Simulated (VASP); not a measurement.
Wanted: the native input for a VASP 6.6.1 run.

```yaml
Task: single point
Functional: PBE
Potentials_or_basis: VASP PAW PBE potentials, release 64 (W_sv, S)
Cutoff: 520 eV
k_mesh: 5 × 5 × 1
Occupations: gaussian, width 0.1 eV
Spin: no spin polarisation
Dipole_correction: yes
Further_INCAR_settings: ALGO = Normal; EDIFF = 1e-06; NBANDS = 99
```

The structure of W12S lies in POSCAR:

```
W12S
1.0
    5.5143287168      0.0000000000      0.0000000000
   -1.8381095723      5.1989589724      0.0000000000
    0.0000000000      0.0000000000     19.8562160940
W S
12 1
Direct
    0.2500000000      0.2500000000      0.2014482508
    0.2500000000      0.7500000000      0.2014482508
    0.7500000000      0.2500000000      0.2014482508
    0.7500000000      0.7500000000      0.2014482508
    0.0000000000      0.0000000000      0.3111437106
    0.0000000000      0.5000000000      0.3111437106
    0.5000000000      0.0000000000      0.3111437106
    0.5000000000      0.5000000000      0.3111437106
    0.2500000000      0.2500000000      0.4208362789
    0.2500000000      0.7500000000      0.4208362789
    0.7500000000      0.2500000000      0.4208362789
    0.7500000000      0.7500000000      0.4208362789
    0.3333333333      0.5833333333      0.5169944559
```

These files were run (other wordings do the same):

INCAR

```
ALGO     = Normal         # electronic algorithm
DIPOL    = 0.5 0.5 0.327
EDIFF    = 1E-6           # SCF threshold, eV
ENCUT    = 520            # plane-wave cutoff, eV
GGA      = PE             # functional
IDIPOL   = 3            
ISIF     = 2              # what is computed and relaxed
ISMEAR   = 0              # smearing method
LASPH    = True           # aspherical terms in the spheres
LCHARG   = False          # write CHGCAR
LDIPOL   = True         
LREAL    = False          # projectors in reciprocal space
LWAVE    = False          # write WAVECAR
NBANDS   = 99             # bands
NELM     = 80             # most SCF steps
PREC     = Accurate       # precision mode
SIGMA    = 0.1            # smearing width, eV
```

KPOINTS

```
k-points
0
Gamma
  5 5 1
```

Potentials or basis: VASP PAW PBE potentials, release 64 (W_sv, S).

The run is started by

```console
$ cat potpaw_PBE.64/W_sv/POTCAR potpaw_PBE.64/S/POTCAR > POTCAR
$ mpirun -np 1 vasp_std > vasp.out
```

Results of the run:

```json
{"Largest force": "1.976 eV/Å", "Band gap on the k mesh": "zero (bands 87 and 88 overlap by 1.37 eV)"}
```

Caveat: spin-orbit coupling is left out, which moves the levels of the heavy elements.

It took 63 min on 1 thread of AMD EPYC 7R13, with other jobs on the host, peak memory 0.9 GiB.
